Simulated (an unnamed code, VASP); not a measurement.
**Two plane-wave programs on SiW**

Contents of POSCAR:

```
SiW
1.0
    0.0000000000      2.7631810472      2.7631810472
    2.7631810472      0.0000000000      2.7631810472
    2.7631810472      2.7631810472      0.0000000000
W Si
1 1
Direct
    0.0000000000      0.0000000000      0.0000000000
    0.2500000000      0.2500000000      0.2500000000
```

File INCAR.step1:

```
SYSTEM = SiW
ALGO = Normal
EDIFF = 1E-4
ENCUT = 520
GGA = PE
ISMEAR = 0
ISPIN = 2
LASPH = .True.
LCHARG = .False.
LMAXMIX = 4
LREAL = .False.
LWAVE = .True.
MAGMOM = 2.5 0
NBANDS = 20
NELM = 150
PREC = Accurate
SIGMA = 0.1
```

INCAR.step2

```
SYSTEM = SiW
ALGO = Normal
EDIFF = 1E-6
ENCUT = 520
ISIF = 2
ISMEAR = 0
ISPIN = 2
ISTART = 1
LASPH = .True.
LCHARG = .True.
LELF = .True.
LMAXMIX = 4
LMIXTAU = .True.
LORBIT = 11
LREAL = .False.
LVHAR = .True.
LWAVE = .False.
MAGMOM = 2.5 0
METAGGA = R2SCAN
NBANDS = 20
NELM = 150
PREC = Accurate
SIGMA = 0.1
```

The input KPOINTS:

```
k-points
0
Gamma
  14 14 14
  0 0 0
```

Input for the unnamed code:

```yaml
crystal:
  lattice:
    - [0.0, 2.7631810472, 2.7631810472]
    - [2.7631810472, 0.0, 2.7631810472]
    - [2.7631810472, 2.7631810472, 0.0]
  atoms:
    - { symbol: W, position: [0.0, 0.0, 0.0], spin: 2.5 }
    - { symbol: Si, position: [0.25, 0.25, 0.25] }
basis:
  ecutwfc: 500
kpoints:
  mp_grid: { grid: [14, 14, 14] }
hamiltonian:
  xc: r2scan
scf:
  occupations: { method: gaussian, width: 0.1 }
  lower_state_search: "off"
output:
  forces: true
  stress: true
  eigenvalues: true
  populations: true
magnetization:
  spin_polarized: true
```

Alike in both runs: task single point; functional r2SCAN; k mesh 14 × 14 × 14; occupations gaussian, width 0.1 eV; collinear spin.

|  | VASP | unnamed code |
| --- | --- | --- |
| version | VASP 6.6.1 | unnamed code |
| potentials or method | VASP PAW PBE potentials, release 64 (W_sv, Si) | scalar-relativistic, plane waves, PAW |
| plane-wave cutoff (eV) | 520 | 500 |
| valence electrons in the cell | 18 | 18 |

|  | VASP | unnamed code | unnamed code less VASP |
| --- | --- | --- | --- |
| gap on the k mesh at the Fermi level (eV) | none | none | - |
| pressure (GPa) | 1.9 | 1.9 | -0.05 |
| net moment per atom (μB) | 0.00 | 0.00 | 0.000 |

VASP's potentials were made for PBE, not for r2SCAN. A gap of «none» marks a metal or a gap that the smearing closes. The functional is the same, so the differences come from potentials, cutoffs and numerics. The unnamed code's warnings: seeded moment not kept, stability check not made.

Spin-orbit coupling is off throughout.

Time and hardware:

- unnamed code: 168 s of wall time on 1 thread of an Intel Xeon at 2.5 GHz (Skylake/Cascade Lake), started by `dft run input.yaml --threads 1 --pin off --max-ram 2560MiB --backend cpu --events-out ev --progress --plain --runs-dir out`.

Each run was timed once on a host shared with other jobs, which can slow it. A run may also have computed things that aren't shown. The unnamed code was a development build.
